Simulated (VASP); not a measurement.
Set up this calculation in VASP 6.6.1, as the native input.

```
Task                   : single point
Functional             : LDA
Potentials or basis    : VASP PAW LDA potentials, release 64 (Sn_d, O)
Cutoff                 : 520 eV
k mesh                 : 6 × 6 × 1
Occupations            : gaussian, width 0.01 eV
Spin                   : no spin polarisation
Dipole correction      : yes
Further INCAR settings : ALGO = Normal; EDIFF = 1e-06; NBANDS = 28; NELMDL = -8
```

The structure of SnO lies in POSCAR:

```
SnO
1.0
    3.7870113391      0.0000000000      0.0000000000
    0.0000000000      3.7588302967      0.0000000000
    0.0000000000      0.0000000000     27.7045215992
Sn O
2 2
Direct
    0.3000000000      0.0000000000      0.3851753447
    0.8000000000      0.5000000000      0.3006332852
    0.3000000000      0.5000000000      0.3426403352
   -0.2000000000      0.0000000000      0.3431682947
```

One way to write it, as run:

INCAR

```
PREC = Accurate
ENCUT = 520
EDIFF = 1E-6
ISMEAR = 0
SIGMA = 0.01
LREAL = False
LASPH = True
NELM = 120
ALGO = Normal
ISIF = 2
LWAVE = False
LCHARG = True
LDIPOL = True
IDIPOL = 3
DIPOL = 0.5 0.5 0.343
LELF = True
LVHAR = True
LVACPOTAV = True
NBANDS = 28
GGA_COMPAT = False
NELMDL = -8
```

KPOINTS

```
regular mesh
0
Gamma
  6 6 1
```

Potentials or basis: VASP PAW LDA potentials, release 64 (Sn_d, O).

Launch:

```console
$ cat potpaw_LDA.64/Sn_d/POTCAR potpaw_LDA.64/O/POTCAR > POTCAR
$ mpirun -np 1 vasp_std > vasp.out
```

Results of the run:

```yaml
Largest_force: 0.177 eV/Å
Band_gap_on_the_k_mesh: 3.00 eV (least direct gap 3.08 eV)
```

Caveat: spin-orbit coupling is left out, which moves the levels of the heavy elements.

Wall time 4.8 min on 1 thread of Intel Xeon 8481C (shared host), peak memory 0.4 GiB.
